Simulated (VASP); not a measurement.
Input of a VASP 6.6.1 run:

File INCAR:

```
SYSTEM = YbFe3
PREC     = Accurate       ! precision mode
ENCUT    = 520            ! plane-wave cutoff, eV
EDIFF    = 1E-6           ! SCF threshold, eV
ISMEAR   = 0              ! smearing method
SIGMA    = 0.05           ! smearing width, eV
LREAL    = .FALSE.        ! projectors in reciprocal space
LASPH    = .TRUE.         ! aspherical terms in the spheres
NELM     = 150            ! most SCF steps
ALGO     = Normal         ! electronic algorithm
ISIF     = 2              ! what is computed and relaxed
LWAVE    = .FALSE.        ! write WAVECAR
LCHARG   = .FALSE.        ! write CHGCAR
ISPIN    = 2              ! spin polarisation
MAGMOM   = 0 2.73 2.73 2.73 ! initial moments
LORBIT   = 11             ! projections on sites
LMAXMIX  = 6              ! l up to which the mixer works
GGA      = PE             ! functional
NBANDS   = 36             ! bands
```

File KPOINTS:

```
regular mesh
0
G
  8 8 8
  0 0 0
```

File POSCAR:

```
YbFe3
1.0
    3.9667262329      0.0000000000      0.0000000000
    0.0000000000      3.9667262329      0.0000000000
    0.0000000000      0.0000000000      3.9667262329
Yb Fe
1 3
Direct
    0.0000000000      0.0000000000      0.0000000000
    0.0000000000      0.5000000000      0.5000000000
    0.5000000000      0.5000000000      0.0000000000
    0.5000000000      0.0000000000      0.5000000000
```

Potentials or basis: VASP PAW PBE potentials, release 64 (Yb, Fe).

Launch:

```bash
$ cat potpaw_PBE.64/Yb/POTCAR potpaw_PBE.64/Fe/POTCAR > POTCAR
$ mpirun -np 1 vasp_std > vasp.out
```

(1) Predict the net moment.

(2) Estimate the pressure.

(3) What does it give for the site moments?

Answers

(1) 7.49 μB per cell.

(2) -3.9 GPa.

(3) Yb +0.24; Fe +2.46 μB.

Caveat: the cell stands under tension.

The PBE single point behind this (4 atoms in its input) took 20 min of wall time on one MPI rank of Intel Xeon 8259CL. The host was shared with other jobs, which can slow a run.
